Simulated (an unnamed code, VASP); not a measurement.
Ge: VASP beside the unnamed code

```
Ge
1.0
     6.42473    0.00000    0.00000
     0.00000    6.42473    0.00000
     0.00000    0.00000    3.04317
Ge
6
Direct
  0.14026 0.35974 0.25000
  0.85974 0.64026 0.25000
  0.35974 0.85974 0.75000
  0.64026 0.14026 0.75000
  0.50000 0.50000 0.00000
  0.00000 0.00000 0.50000
```

Alike in both runs: functional PBE; k mesh 4 × 4 × 4; occupations gaussian, width 0.1 eV; no spin polarisation.

The unnamed code relaxed the structure, and its values are those at the end. VASP's run is a single point on that final structure, the one shown.

|  | VASP | unnamed code |
| --- | --- | --- |
| version | VASP 6.6.1 | unnamed code |
| potentials or method | VASP PAW PBE potentials, release 64 (Ge_d) | scalar-relativistic, plane waves, PAW |
| plane-wave cutoff (eV) | 520 | 420 |
| valence electrons in the cell | 84 | 84 |

|  | VASP | unnamed code | unnamed code less VASP |
| --- | --- | --- | --- |
| gap on the k mesh at the Fermi level (eV) | none | none | - |
| pressure (GPa) | 0.0 | 0.0 | -0.02 |

A gap of «none» marks a metal or a gap that the smearing closes.

The k mesh is coarse, so the values compare programs but aren't converged.

Run times:

- unnamed code: 209 s of wall time on 1 thread of an Arm Neoverse V1, started by `dft run input.yaml --threads 1 --pin off --max-ram 2560MiB --backend cpu --events-out ev --progress --plain --runs-dir out`.

Each run was timed once on a shared host, so it is rough. The unnamed code's time covers its whole relaxation, of 16 steps. The unnamed code was a development build. These times show the scale of the cost.
